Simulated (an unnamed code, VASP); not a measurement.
**Fe2Co: VASP beside the unnamed code**

```
Fe Co
1.0
     0.00000    3.49920    3.49920
     3.49920    0.00000    3.49920
     3.49920    3.49920    0.00000
Fe Co
4 2
Direct
  0.62500 0.62500 0.62500
  0.12500 0.62500 0.62500
  0.62500 0.62500 0.12500
  0.62500 0.12500 0.62500
  0.50000 0.50000 0.50000
  0.75000 0.75000 0.75000
```

Alike in both runs: task relaxation of cell and atoms; functional PBE; k mesh 4 × 4 × 4; occupations gaussian, width 0.1 eV; no spin polarisation.

|  | VASP | unnamed code |
| --- | --- | --- |
| version | VASP 6.6.1 | unnamed code |
| potentials or method | VASP PAW PBE potentials, release 64 (Fe, Co), cutoff 600 eV | scalar-relativistic, plane waves, PAW |
| valence electrons in the cell | 50 | 98 |

The unnamed code gave:

* gap on the k mesh at the Fermi level, each at its own relaxed structure (eV): none
* relaxed volume (Å³/atom): 36.03
* relaxed length of the cell vector where the two differ most in proportion (Å): 6.736

Task: What did VASP give for the same quantities?

Result: gap on the k mesh at the Fermi level, each at its own relaxed structure (eV): none; relaxed volume (Å³/atom): 35.65; relaxed length of the cell vector where the two differ most in proportion (Å): 6.713.

A gap of «none» marks a metal or a gap that the smearing closes. VASP's potentials hold 50 valence electrons a cell and the unnamed code's 98, so a difference there can come from the potentials and not from the codes.

The k mesh is coarse, so the values compare programs but aren't converged. Noted on VASP's run: the volume moved by over 15 %.

Time and hardware:

|  | VASP | unnamed code |
| --- | --- | --- |
| wall time | not given | 95 s |
| run on | 1 core | 1 thread |
| processor | virtual AMD Turin | Arm Neoverse V2 |
| launch command | `mpirun -np 1 vasp_std > vasp.out` | `dft run input.yaml --threads 1 --pin off --max-ram 2560MiB --backend cpu --events-out ev --progress --plain --runs-dir out` |

Each run was timed once on a host shared with other jobs, which can slow it. The unnamed code's time covers its whole relaxation, of 16 steps. The unnamed code was a development build.
